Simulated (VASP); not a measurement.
# InSb (F-43m) in VASP: single point with PBE

Aim: the single point of InSb with PBE.

Program: VASP 6.6.1. These are calculated values, not measurements. Logs are shortened: lines on timing, memory, paths and dates and some standing lists are left out, and cuts for length are marked.

### Step 1. The cell of the first run

The structure is cubic, space group F-43m (No. 216). Conventional cell: a = 6.635 Å, b = 6.635 Å, c = 6.635 Å, α = 90.00°, β = 90.00°, γ = 90.00°. Within 3.8 Å of In (site symmetry -43m) lie 4 Sb at 2.87 Å. Sb (site symmetry -43m) has 4 In at 2.87 Å within 3.8 Å.

### Step 2. Single point, PBE

File INCAR:

```
PREC = Accurate ; ENCUT = 500
EDIFF = 1E-6 ; ISMEAR = 0
SIGMA = 0.1 ; LREAL = F
LASPH = T ; NELM = 120
ALGO = Normal ; ISIF = 2
LWAVE = F ; LCHARG = F
GGA = PE ; NBANDS = 16
GGA_COMPAT = F
```

File KPOINTS:

```
regular mesh
0
Gamma
  12 12 12
```

File POSCAR:

```
InSb
1.0
    0.0000000000      3.3175971496      3.3175971496
    3.3175971496      0.0000000000      3.3175971496
    3.3175971496      3.3175971496      0.0000000000
In Sb
1 1
Direct
    0.0000000000      0.0000000000      0.0000000000
    0.2500000000      0.2500000000      0.2500000000
```

Potentials or basis: VASP PAW PBE potentials, release 64 (In_d, Sb).

Launch:

```
$ cat potpaw_PBE.64/In_d/POTCAR potpaw_PBE.64/Sb/POTCAR > POTCAR
$ mpirun -np 1 vasp_std > vasp.out
```

OUTCAR:

```text
PREC = Accurate
   ENCUT = 500
   EDIFF = 1E-6
   ISMEAR = 0
   LREAL = F
   LASPH = T
   NELM = 120
   ISIF = 2
   GGA = PE

 ion  position               nearest neighbor table
   1  0.000  0.000  0.000-   2 2.87   2 2.87   2 2.87   2 2.87
   2  0.250  0.250  0.250-   1 2.87   1 2.87   1 2.87   1 2.87

  LATTYP: Found a face centered cubic cell.
 ALAT       =     6.6351942992

  Lattice vectors:

 A1 = (   0.0000000000,   3.3175971496,   3.3175971496)
 A2 = (   3.3175971496,   0.0000000000,   3.3175971496)
 A3 = (   3.3175971496,   3.3175971496,   0.0000000000)

Analysis of symmetry for initial positions (statically):
=====================================================================
 Subroutine PRICEL returns:
 Original cell was already a primitive cell.

 Routine SETGRP: Setting up the symmetry group for a
 face centered cubic supercell.

 Subroutine GETGRP returns: Found 24 space group operations
 (whereof 24 operations were pure point group operations)
 out of a pool of 48 trial point group operations.

The static configuration has the point symmetry T_d .

Analysis of symmetry for dynamics (positions and initial velocities):
=====================================================================
 Subroutine PRICEL returns:
 Original cell was already a primitive cell.

 Routine SETGRP: Setting up the symmetry group for a
 face centered cubic supercell.

 Subroutine GETGRP returns: Found 24 space group operations
 (whereof 24 operations were pure point group operations)
 out of a pool of 48 trial point group operations.

The dynamic configuration has the point symmetry T_d .

 Subroutine INISYM returns: Found 24 space group operations
 (whereof 24 operations are pure point group operations),
 and found     1 'primitive' translations

----------------------------------------------------------------------------------------

                                     Primitive cell

  volume of cell :      73.0299

  direct lattice vectors                    reciprocal lattice vectors
     0.000000000  3.317597150  3.317597150    -0.150711487  0.150711487  0.150711487
     3.317597150  0.000000000  3.317597150     0.150711487 -0.150711487  0.150711487
     3.317597150  3.317597150  0.000000000     0.150711487  0.150711487 -0.150711487

  length of vectors
     4.691790883  4.691790883  4.691790883     0.261039953  0.261039953  0.261039953

  position of ions in fractional coordinates (direct lattice)
     0.000000000  0.000000000  0.000000000
     0.250000000  0.250000000  0.250000000

  ion indices of the primitive-cell ions
   primitive index   ion index
                 1           1
                 2           2

----------------------------------------------------------------------------------------

 KPOINTS: regular mesh

Automatic generation of k-mesh.
 Grid dimensions read from file:
 generate k-points for:   12   12   12

 Generating k-lattice:

  Cartesian coordinates                     Fractional coordinates (reciprocal lattice)
    -0.012559291  0.012559291  0.012559291     0.083333333  0.000000000  0.000000000
     0.012559291 -0.012559291  0.012559291     0.000000000  0.083333333  0.000000000
     0.012559291  0.012559291 -0.012559291     0.000000000  0.000000000  0.083333333

  Length of vectors
     0.021753329  0.021753329  0.021753329

  Shift w.r.t. Gamma in fractional coordinates (k-lattice)
     0.000000000  0.000000000  0.000000000

 Subroutine IBZKPT returns following result:
 ===========================================

 Found     72 irreducible k-points:

 Following reciprocal coordinates:
            Coordinates               Weight
  0.000000  0.000000  0.000000      1.000000
  0.083333  0.000000  0.000000      8.000000
  0.166667  0.000000  0.000000      8.000000
  0.250000  0.000000  0.000000      8.000000
  0.333333  0.000000  0.000000      8.000000
  0.416667  0.000000  0.000000      8.000000
[... 16 lines left out ...]
  0.500000  0.166667  0.000000     24.000000
 -0.416667  0.166667  0.000000     24.000000
 [... further k-points ...]
   k-points           NKPTS =     72   k-points in BZ     NKDIM =     72   number of bands    NBANDS=     16
   number of dos      NEDOS =    301   number of ions     NIONS =      2
   total plane-waves  NPLWV =  46656
   dimension x,y,z NGX =    36 NGY =   36 NGZ =   36
   dimension x,y,z NGXF=    72 NGYF=   72 NGZF=   72
   ions per type =               1   1
   NGX,Y,Z   is equivalent  to a cutoff of  12.76, 12.76, 12.76 a.u.
   NGXF,Y,Z  is equivalent  to a cutoff of  25.51, 25.51, 25.51 a.u.
 SYSTEM =  unknown system
   PREC   = accura    normal or accurate (medium, high low for compatibility)
   ISTART =      0    job   : 0-new  1-cont  2-samecut
   ICHARG =      2    charge: 1-file 2-atom 10-const
   ISPIN  =      1    spin polarized calculation?
   LNONCOLLINEAR =      F non collinear calculations
   LSORBIT =      F    spin-orbit coupling
   LASPH  =      T    aspherical Exc in radial PAW
   ENCUT  =  500.0 eV  36.75 Ry    6.06 a.u.   8.55  8.55  8.55*2*pi/ulx,y,z
   NELM   =    120;   NELMIN=  2; NELMDL= -5     # of ELM steps
   EDIFF  = 0.1E-05   stopping-criterion for ELM
   LREAL  =      F    real-space projection
   EDIFFG = 0.1E-04   stopping-criterion for IOM
   NSW    =      0    number of steps for IOM
   IBRION =     -1    ionic relax: 0-MD 1-quasi-New 2-CG
   NFREE  =      0    steps in history (QN), initial steepest desc. (CG)
   ISIF   =      2    stress and relaxation
   ISYM   =      2    0-nonsym 1-usesym 2-fastsym
   POTIM  = 0.5000    time-step for ionic-motion
   TEBEG  =    0.0;   TEEND  =   0.0 temperature during run
   PSTRESS=    0.0 pullay stress
   NELECT =      18.0000    total number of electrons
   NUPDOWN=      -1.0000    fix difference up-down
   EMIN   =  10.00;   EMAX   =-10.00  energy-range for DOS
   EFERMI =   0.00;   METHOD = LEGACY
   ISMEAR =     0;   SIGMA  =   0.10  broadening in eV -4-tet -1-fermi 0-gaus
   EFERMI_NEDOS =   21; number of points for ismear=-14 and -15
   IALGO  =     38    algorithm
   IMIX   =      4    mixing-type and parameters
     AMIX     =   0.40;   BMIX     =  1.00
     AMIX_MAG =   1.60;   BMIX_MAG =  1.00
  volume/ion in A,a.u.               =      36.51       246.42
  Fermi-wavevector in a.u.,A,eV,Ry     =   1.026436  1.939683 14.334711  1.053572
  Thomas-Fermi vector in A             =   2.160329
   LORBIT       =      0    0 simple, 1 ext, 2 COOP (PROOUT), +10 PAW based schemes
   GGA     = PE    functional components
   LHFCALC =     F    Hartree Fock is set to
   AEXX    =    0.0000 exact exchange contribution
   IVDW    =     0    specifies the selected vdW correction
   LEPSILON=     F    determine dielectric tensor
   LRPA    =     F    only Hartree local field effects (RPA)
 non-spin polarized calculation
 Gauss-broadening in eV      SIGMA  =   0.10
  energy-cutoff  :      500.00
  volume of cell :       73.03
 maximum number of plane-waves:      1880
 NGX is ok and might be reduce to    36

 number of electron      18.0000008 magnetization

 Free energy of the ion-electron system (eV)
  ---------------------------------------------------
  ext. energy  EPLUGINS =         0.00000000
  ---------------------------------------------------
  free energy    TOTEN  =        -6.95323025 eV

  energy without entropy =       -6.95307606  energy(sigma->0) =       -6.95315316

 E-fermi :   4.4400     XC(G=0):  -8.3832

 val. band max:        4.3785718287   @ k =   0.0000   0.0000   0.0000
 cond. band min:       4.7974306440   @ k =   0.5000   0.0000   0.0000
 fundamental gap:      0.4188588153
 Fermi energy:         4.4400245760

 k-point     1 :       0.0000    0.0000    0.0000
  band No.  band energies     occupation
      1     -10.0895      2.00000
      2     -10.0895      2.00000
      3     -10.0895      2.00000
      4     -10.0227      2.00000
      5     -10.0227      2.00000
      6      -5.9075      2.00000
[... 8 lines left out ...]
     15      12.5149      0.00000
     16      12.5149      0.00000

 k-point     2 :       0.0833    0.0000    0.0000
  band No.  band energies     occupation
      1     -10.0919      2.00000
      2     -10.0884      2.00000
      3     -10.0884      2.00000
      4     -10.0228      2.00000
      5     -10.0228      2.00000
      6      -5.8506      2.00000
[... 8 lines left out ...]
     15      12.0552      0.00000
     16      12.0552      0.00000

 k-point     3 :       0.1667    0.0000    0.0000
  band No.  band energies     occupation
      1     -10.0983      2.00000
      2     -10.0854      2.00000
      3     -10.0854      2.00000
      4     -10.0229      2.00000
      5     -10.0229      2.00000
      6      -5.6847      2.00000
[... 8 lines left out ...]
     15      11.6476      0.00000
     16      11.6476      0.00000

 k-point     4 :       0.2500    0.0000    0.0000
  band No.  band energies     occupation
      1     -10.1070      2.00000
      2     -10.0816      2.00000
      3     -10.0816      2.00000
      4     -10.0227      2.00000
      5     -10.0227      2.00000
      6      -5.4270      2.00000
[... 8 lines left out ...]
     15      11.6106      0.00000
     16      11.6106      0.00000
[... 324 lines left out ...]
 k-point    22 :       0.4167    0.1667    0.0000
  band No.  band energies     occupation
      1     -10.1260      2.00000
      2     -10.0730      2.00000
      3     -10.0709      2.00000
      4     -10.0267      2.00000
      5     -10.0196      2.00000
      6      -4.8438      2.00000
[... 8 lines left out ...]
     15      12.7410      0.00000
     16      13.4327      0.00000

 k-point    23 :       0.5000    0.1667    0.0000
  band No.  band energies     occupation
      1     -10.1289      2.00000
      2     -10.0720      2.00000
      3     -10.0699      2.00000
      4     -10.0252      2.00000
      5     -10.0202      2.00000
      6      -4.6144      2.00000
[... 8 lines left out ...]
     15      13.1261      0.00000
     16      13.4575      0.00000

 k-point    24 :      -0.4167    0.1667    0.0000
  band No.  band energies     occupation
      1     -10.1286      2.00000
      2     -10.0720      2.00000
      3     -10.0707      2.00000
      4     -10.0236      2.00000
      5     -10.0216      2.00000
      6      -4.5791      2.00000
[... 8 lines left out ...]
     15      12.4837      0.00000
     16      12.8040      0.00000

 [... further k-points ...]

------------------------ aborting loop because EDIFF is reached ----------------------------------------

  FORCE on cell =-STRESS in cart. coord.  units (eV):
  Direction    XX          YY          ZZ          XY          YZ          ZX
  --------------------------------------------------------------------------------------
  -------------------------------------------------------------------------------------
  Total       -0.0127288     -0.0127288     -0.0127288      0.0000000      0.0000000     -0.0000000
  in kB       -0.2792514     -0.2792514     -0.2792514      0.0000000      0.0000000     -0.0000000
  external PRESSURE =      -0.2792514 kB  Pullay stress =       0.0000000 kB

 VOLUME and BASIS-vectors are now :
 -----------------------------------------------------------------------------
  energy-cutoff  :      500.00
  volume of cell :       73.03
      direct lattice vectors                 reciprocal lattice vectors
     0.000000000  3.317597150  3.317597150    -0.150711487  0.150711487  0.150711487
     3.317597150  0.000000000  3.317597150     0.150711487 -0.150711487  0.150711487
     3.317597150  3.317597150  0.000000000     0.150711487  0.150711487 -0.150711487

 POSITION                                       TOTAL-FORCE (eV/Angst)
 -----------------------------------------------------------------------------------
      0.00000      0.00000      0.00000         0.000000      0.000000     -0.000000
      1.65880      1.65880      1.65880        -0.000000     -0.000000      0.000000
 -----------------------------------------------------------------------------------
    total drift:                               -0.000000     -0.000000     -0.000000

  FREE ENERGIE OF THE ION-ELECTRON SYSTEM (eV)
  ---------------------------------------------------
  free  energy   TOTEN  =        -6.9532302538 eV

  energy  without entropy=       -6.9530760578  energy(sigma->0) =       -6.95315316
```

Run time: 52 s. Hardware: 1 thread of Intel Xeon 8481C, shared host; peak memory 0.25 GiB.

Results:

```
Free energy            : -6.9532 eV
Pressure               : 0.0 GPa
Band gap on the k mesh : zero (filled and empty bands touch)
```

Caveat: semilocal functionals underestimate gaps, and a narrow one can read as zero; spin-orbit coupling is left out, which moves the levels of the heavy elements.

The gap in the log of VASP goes by the Fermi energy; the results here count the filled bands.